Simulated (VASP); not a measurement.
# LiCmO2 (R-3m) in VASP: relaxation of shape and atoms at fixed volume with PBE

Aim: the relaxation of shape and atoms at fixed volume of LiCmO2 with PBE.

Everything below comes from runs of VASP 6.6.1. Logs are shortened: lines on timing, memory, paths and dates and some standing lists are left out, and cuts for length are marked.

**1. The cell of the first run**

It takes space group R-3m (No. 166, trigonal). Conventional cell: a = 3.444 Å, b = 3.444 Å, c = 18.753 Å, α = 90.00°, β = 90.00°, γ = 120.00°. Within 3.8 Å of Li (site symmetry -3m) lie 6 O at 2.73 Å and 6 Li at 3.44 Å and 6 Cm at 3.70 Å. Cm (site symmetry -3m) has 6 O at 2.35 Å within 3.1 Å. O (site symmetry 3m) has 3 Cm at 2.35 Å and 3 Li at 2.73 Å and 3 O at 3.19 Å within 3.2 Å.

**2. Relaxation of shape and atoms at fixed volume, PBE, collinear spin**

Contents of INCAR:

```
PREC = Accurate
ENCUT = 750
EDIFF = 1E-7
ISMEAR = 0
SIGMA = 0.05
LREAL = F
LASPH = T
NELM = 200
ALGO = Normal
ISIF = 4
LWAVE = F
LCHARG = F
ISPIN = 2
MAGMOM = 0 6.91 0 0
LORBIT = 11
LMAXMIX = 6
GGA = PE
IBRION = 2
NSW = 60
EDIFFG = -0.04
GGA_COMPAT = F
NELMIN = 4
```

Contents of KPOINTS:

```
regular mesh
0
Gamma
  6 6 6
```

Contents of POSCAR:

```
LiCmO2
1.0
    1.7218531650      0.9941123883      6.2509840441
   -1.7218531650      0.9941123883      6.2509840441
    0.0000000000     -1.9882247766      6.2509840441
Li Cm O
1 1 2
Direct
    0.5000000000      0.5000000000      0.5000000000
    0.0000000000      0.0000000000      0.0000000000
    0.2667000000      0.2667000000      0.2667000000
    0.7333000000      0.7333000000      0.7333000000
```

Potentials or basis: VASP PAW PBE potentials, release 64 (Li_sv, Cm, O).

Started as:

```bash
cat potpaw_PBE.64/Li_sv/POTCAR potpaw_PBE.64/Cm/POTCAR potpaw_PBE.64/O/POTCAR > POTCAR
mpirun -np 1 vasp_std > vasp.out
```

OUTCAR:

```text
PREC = Accurate
   ENCUT = 750
   EDIFF = 1E-7
   ISMEAR = 0
   LREAL = F
   LASPH = T
   NELM = 200
   ISIF = 4
   ISPIN = 2
   LORBIT = 11
   GGA = PE
   IBRION = 2
   NSW = 60
   EDIFFG = -0.04
   NELMIN = 4

 ion  position               nearest neighbor table
   1  0.500  0.500  0.500-
   2  0.000  0.000  0.000-   4 2.35   3 2.35   4 2.35   4 2.35   3 2.35   3 2.35
   3  0.267  0.267  0.267-   2 2.35   2 2.35   2 2.35
   4  0.733  0.733  0.733-   2 2.35   2 2.35   2 2.35

  LATTYP: Found a trigonal (rhomboedric) cell.
 ALAT       =     6.5595609062
 COS(alpha) =     0.8621925539

  Lattice vectors:

 A1 = (   1.7218531650,   0.9941123883,   6.2509840441)
 A2 = (  -1.7218531650,   0.9941123883,   6.2509840441)
 A3 = (   0.0000000000,  -1.9882247766,   6.2509840441)

Analysis of symmetry for initial positions (statically):
=====================================================================
 Subroutine PRICEL returns:
 Original cell was already a primitive cell.

 Routine SETGRP: Setting up the symmetry group for a
 trigonal (rhombohedral) supercell.

 Subroutine GETGRP returns: Found 12 space group operations
 (whereof 12 operations were pure point group operations)
 out of a pool of 12 trial point group operations.

The static configuration has the point symmetry D_3d.

Analysis of symmetry for dynamics (positions and initial velocities):
=====================================================================
 Subroutine PRICEL returns:
 Original cell was already a primitive cell.

 Routine SETGRP: Setting up the symmetry group for a
 trigonal (rhombohedral) supercell.

 Subroutine GETGRP returns: Found 12 space group operations
 (whereof 12 operations were pure point group operations)
 out of a pool of 12 trial point group operations.

The dynamic configuration has the point symmetry D_3d.

Analysis of structural, dynamic, and magnetic symmetry:
=====================================================================
 Subroutine PRICEL returns:
 Original cell was already a primitive cell.

 Routine SETGRP: Setting up the symmetry group for a
 trigonal (rhombohedral) supercell.

 Subroutine GETGRP returns: Found 12 space group operations
 (whereof 12 operations were pure point group operations)
 out of a pool of 12 trial point group operations.

The overall configuration has the point symmetry D_3d.

 Subroutine INISYM returns: Found 12 space group operations
 (whereof 12 operations are pure point group operations),
 and found     1 'primitive' translations

----------------------------------------------------------------------------------------

                                     Primitive cell

  volume of cell :      64.1994

  direct lattice vectors                    reciprocal lattice vectors
     1.721853165  0.994112388  6.250984044     0.290384808  0.167653747  0.053324937
    -1.721853165  0.994112388  6.250984044    -0.290384808  0.167653747  0.053324937
     0.000000000 -1.988224777  6.250984044     0.000000000 -0.335307494  0.053324937

  length of vectors
     6.559560906  6.559560906  6.559560906     0.339521228  0.339521228  0.339521228

  position of ions in fractional coordinates (direct lattice)
     0.500000000  0.500000000  0.500000000
     0.000000000  0.000000000  0.000000000
     0.266700000  0.266700000  0.266700000
     0.733300000  0.733300000  0.733300000

  ion indices of the primitive-cell ions
   primitive index   ion index
                 1           1
                 2           2
                 3           3
                 4           4

----------------------------------------------------------------------------------------

 KPOINTS: regular mesh

Automatic generation of k-mesh.
 Grid dimensions read from file:
 generate k-points for:    6    6    6

 Generating k-lattice:

  Cartesian coordinates                     Fractional coordinates (reciprocal lattice)
     0.048397468  0.027942291  0.008887490     0.166666667 -0.000000000  0.000000000
    -0.048397468  0.027942291  0.008887490    -0.000000000  0.166666667  0.000000000
     0.000000000 -0.055884582  0.008887490     0.000000000  0.000000000  0.166666667

  Length of vectors
     0.056586871  0.056586871  0.056586871

  Shift w.r.t. Gamma in fractional coordinates (k-lattice)
     0.000000000  0.000000000  0.000000000

 Subroutine IBZKPT returns following result:
 ===========================================

 Found     32 irreducible k-points:

 Following reciprocal coordinates:
            Coordinates               Weight
  0.000000  0.000000  0.000000      1.000000
  0.166667 -0.000000  0.000000      6.000000
  0.333333 -0.000000  0.000000      6.000000
  0.500000 -0.000000 -0.000000      3.000000
  0.166667  0.166667  0.000000      6.000000
  0.333333  0.166667 -0.000000     12.000000
[... 16 lines left out ...]
  0.500000  0.500000  0.166667      6.000000
 -0.333333  0.500000  0.166667     12.000000
 [... further k-points ...]
   k-points           NKPTS =     32   k-points in BZ     NKDIM =     32   number of bands    NBANDS=     23
   number of dos      NEDOS =    301   number of ions     NIONS =      4
   total plane-waves  NPLWV = 216000
   dimension x,y,z NGX =    60 NGY =   60 NGZ =   60
   dimension x,y,z NGXF=   120 NGYF=  120 NGZF=  120
   ions per type =               1   1   2
   NGX,Y,Z   is equivalent  to a cutoff of  15.21, 15.21, 15.21 a.u.
   NGXF,Y,Z  is equivalent  to a cutoff of  30.41, 30.41, 30.41 a.u.
 SYSTEM =  unknown system
   PREC   = accura    normal or accurate (medium, high low for compatibility)
   ISTART =      0    job   : 0-new  1-cont  2-samecut
   ICHARG =      2    charge: 1-file 2-atom 10-const
   ISPIN  =      2    spin polarized calculation?
   LNONCOLLINEAR =      F non collinear calculations
   LSORBIT =      F    spin-orbit coupling
   LASPH  =      T    aspherical Exc in radial PAW
   ENCUT  =  750.0 eV  55.12 Ry    7.42 a.u.  14.65 14.65 14.65*2*pi/ulx,y,z
   NELM   =    200;   NELMIN=  4; NELMDL= -5     # of ELM steps
   EDIFF  = 0.1E-06   stopping-criterion for ELM
   LREAL  =      F    real-space projection
   EDIFFG = -.4E-01   stopping-criterion for IOM
   NSW    =     60    number of steps for IOM
   IBRION =      2    ionic relax: 0-MD 1-quasi-New 2-CG
   NFREE  =      1    steps in history (QN), initial steepest desc. (CG)
   ISIF   =      4    stress and relaxation
   ISYM   =      2    0-nonsym 1-usesym 2-fastsym
   POTIM  = 0.5000    time-step for ionic-motion
   TEBEG  =    0.0;   TEEND  =   0.0 temperature during run
   PSTRESS=    0.0 pullay stress
   NELECT =      33.0000    total number of electrons
   NUPDOWN=      -1.0000    fix difference up-down
   EMIN   =  10.00;   EMAX   =-10.00  energy-range for DOS
   EFERMI =   0.00;   METHOD = LEGACY
   ISMEAR =     0;   SIGMA  =   0.05  broadening in eV -4-tet -1-fermi 0-gaus
   EFERMI_NEDOS =   21; number of points for ismear=-14 and -15
   IALGO  =     38    algorithm
   IMIX   =      4    mixing-type and parameters
     AMIX     =   0.40;   BMIX     =  1.00
     AMIX_MAG =   1.60;   BMIX_MAG =  1.00
  volume/ion in A,a.u.               =      16.05       108.31
  Fermi-wavevector in a.u.,A,eV,Ry     =   1.311402  2.478190 23.398950  1.719774
  Thomas-Fermi vector in A             =   2.441866
   LORBIT       =     11    0 simple, 1 ext, 2 COOP (PROOUT), +10 PAW based schemes
   GGA     = PE    functional components
   LHFCALC =     F    Hartree Fock is set to
   AEXX    =    0.0000 exact exchange contribution
   IVDW    =     0    specifies the selected vdW correction
   LEPSILON=     F    determine dielectric tensor
   LRPA    =     F    only Hartree local field effects (RPA)
 conjugate gradient relaxation of ions
 spin polarized calculation
 Gauss-broadening in eV      SIGMA  =   0.05
  energy-cutoff  :      750.00
  volume of cell :       64.20
 maximum number of plane-waves:      3021
 NGX is ok and might be reduce to    60
   NGX = 29   NGY = 29   NGZ = 29

--------------------------------------- Ionic step        1  -------------------------------------------

 number of electron      32.9999998 magnetization       6.9999993

 Free energy of the ion-electron system (eV)
  ---------------------------------------------------
  ext. energy  EPLUGINS =         0.00000000
  ---------------------------------------------------
  free energy    TOTEN  =       -39.08148895 eV

  energy without entropy =      -39.08148895  energy(sigma->0) =      -39.08148895

------------------------ aborting loop because EDIFF is reached ----------------------------------------

  FORCE on cell =-STRESS in cart. coord.  units (eV):
  Direction    XX          YY          ZZ          XY          YZ          ZX
  --------------------------------------------------------------------------------------
  -------------------------------------------------------------------------------------
  Total        1.9140995      1.9140995     -4.1510354     -0.0000000     -0.0000000      0.0000000
  in kB       47.7687464     47.7687463   -103.5942802     -0.0000000     -0.0000000      0.0000000
  external PRESSURE =      -2.6855958 kB  Pullay stress =       0.0000000 kB
[... 213 lines left out ...]
  energy  without entropy=      -39.4366969935  energy(sigma->0) =      -39.43669699

--------------------------------------- Ionic step        7  -------------------------------------------

 number of electron      33.0000001 magnetization       7.0000000

 Free energy of the ion-electron system (eV)
  ---------------------------------------------------
  ext. energy  EPLUGINS =         0.00000000
  ---------------------------------------------------
  free energy    TOTEN  =       -39.43757030 eV

  energy without entropy =      -39.43757030  energy(sigma->0) =      -39.43757030

 E-fermi :   5.3244     XC(G=0):  -9.6297

 val. band max:        4.9582762555   @ k =   0.0000   0.0000   0.0000
 cond. band min:       6.0456016099   @ k =   0.0000   0.0000   0.0000
 fundamental gap:      1.0873253544
 Fermi energy:         5.3244487182

 spin component 1

 k-point     1 :       0.0000    0.0000    0.0000
  band No.  band energies     occupation
      1     -45.7845      1.00000
      2     -41.6723      1.00000
      3     -16.3264      1.00000
      4     -15.3257      1.00000
      5     -15.3257      1.00000
      6     -12.4643      1.00000
[... 613 lines left out ...]
     22       9.2333      0.00000
     23       9.7175      0.00000

 [... further k-points ...]

 spin component 2

 k-point     1 :       0.0000    0.0000    0.0000
  band No.  band energies     occupation
      1     -42.0756      1.00000
      2     -41.6690      1.00000
      3     -14.3882      1.00000
      4     -12.6068      1.00000
      5     -12.6068      1.00000
      6     -12.3964      1.00000
[... 646 lines left out ...]
  FREE ENERGIE OF THE ION-ELECTRON SYSTEM (eV)
  ---------------------------------------------------
  free  energy   TOTEN  =       -39.4375703025 eV

  energy  without entropy=      -39.4375703025  energy(sigma->0) =      -39.43757030

 reached required accuracy - stopping structural energy minimisation

 total charge

# of ion       s       p       d       f       tot
--------------------------------------------------
    1        1.999   0.021   0.000   0.000   2.020
    2        2.141   6.318   0.663   7.098  16.220
    3        1.554   3.387   0.000   0.000   4.941
    4        1.554   3.387   0.000   0.000   4.941
--------------------------------------------------
tot          7.248  13.114   0.663   7.098  28.123

 magnetization (x)

# of ion       s       p       d       f       tot
--------------------------------------------------
    1        0.000   0.001   0.000   0.000   0.001
    2        0.019  -0.096   0.089   6.698   6.710
    3        0.000   0.005   0.000   0.000   0.005
    4        0.000   0.005   0.000   0.000   0.005
--------------------------------------------------
tot          0.021  -0.086   0.089   6.698   6.722
```

Wall time 74 min (1 thread of Intel Xeon Platinum 8259CL at 2.50GHz (Skylake/Cascade Lake), shared host); peak memory 0.86 GiB.

Results:

* Free energy: -39.4376 eV
* Energy gained by relaxing: 89.0 meV/atom
* Ionic steps: 7
* Pressure after relaxing: -8.3 GPa
* Largest force after relaxing: 0.013 eV/Å
* Band gap on the k mesh: 1.09 eV
* Net moment: 7.00 μB per cell
* Site moments: Li +0.00; Cm +6.71; O +0.01 μB
* Valence electrons inside the program's atomic spheres: Li 2.02; Cm 16.22; O 4.94

Forces on the atoms (eV/Å):
```
Li   0.000  0.000  0.000
Cm   0.000  0.000  0.000
O    0.000  0.000  0.013
O    0.000  0.000 -0.013
```

The path:
```
step  energy change (eV)  largest force (eV/Å)  pressure (GPa)  volume (Å³)
   1              0.0000                0.8528           -0.27        64.20
   2             -0.2700                0.5159           -4.10        64.20
   3             -0.3503                0.2362           -7.18        64.20
   4             -0.3509                0.2104           -7.50        64.20
   5             -0.3508                0.1977           -7.60        64.20
   6             -0.3552                0.0724           -8.02        64.20
   7             -0.3561                0.0132           -8.31        64.20
```

Final structure:
```
Li Cm O
1.0
     1.80513    1.04219    5.68754
    -1.80513    1.04219    5.68754
     0.00000   -2.08438    5.68754
Li Cm O
1 1 2
Direct
  0.50000 0.50000 0.50000
  0.00000 0.00000 0.00000
  0.26097 0.26097 0.26097
  0.73903 0.73903 0.73903
```

Levels at points of the mesh, in eV from the valence-band top:
Spin up:
| k point | band 16 | band 17 | band 18 | band 19 | band 20 | band 21 | band 22 | band 23 |
| --- | --- | --- | --- | --- | --- | --- | --- | --- |
| (0.00, 0.00, 0.00) | -1.34 | -1.09 | -0.03 | 0.00 | 0.00 | 1.09 | 4.22 | 4.22 |
| (0.50, 0.00, 0.00) | -1.30 | -1.29 | -1.25 | -0.50 | -0.37 | 2.55 | 4.16 | 5.95 |
| (0.50, 0.50, 0.00) | -1.33 | -1.30 | -1.28 | -0.43 | -0.35 | 2.39 | 4.64 | 4.89 |
| (0.50, 0.50, 0.50) | -1.34 | -1.09 | -0.36 | -0.02 | -0.02 | 2.24 | 3.80 | 4.23 |
Spin down:
```tsv
k point	band 9	band 10	band 11	band 12	band 13	band 14	band 15	band 16	band 17	band 18
(0.00, 0.00, 0.00)	-3.38	-3.38	-2.43	-2.29	-2.29	1.53	2.04	2.55	2.55	2.92
(0.50, 0.00, 0.00)	-3.18	-3.18	-2.72	-2.12	-2.04	2.30	2.33	2.45	2.56	2.63
(0.50, 0.50, 0.00)	-3.05	-2.60	-2.60	-2.45	-2.25	2.27	2.29	2.42	2.59	2.62
(0.50, 0.50, 0.50)	-3.36	-3.36	-3.28	-2.32	-2.32	2.00	2.55	2.55	2.83	2.92
```

Caveat: the magnetic or orbital state may not be the lowest; spin-orbit coupling is left out, which moves the levels of the heavy elements.
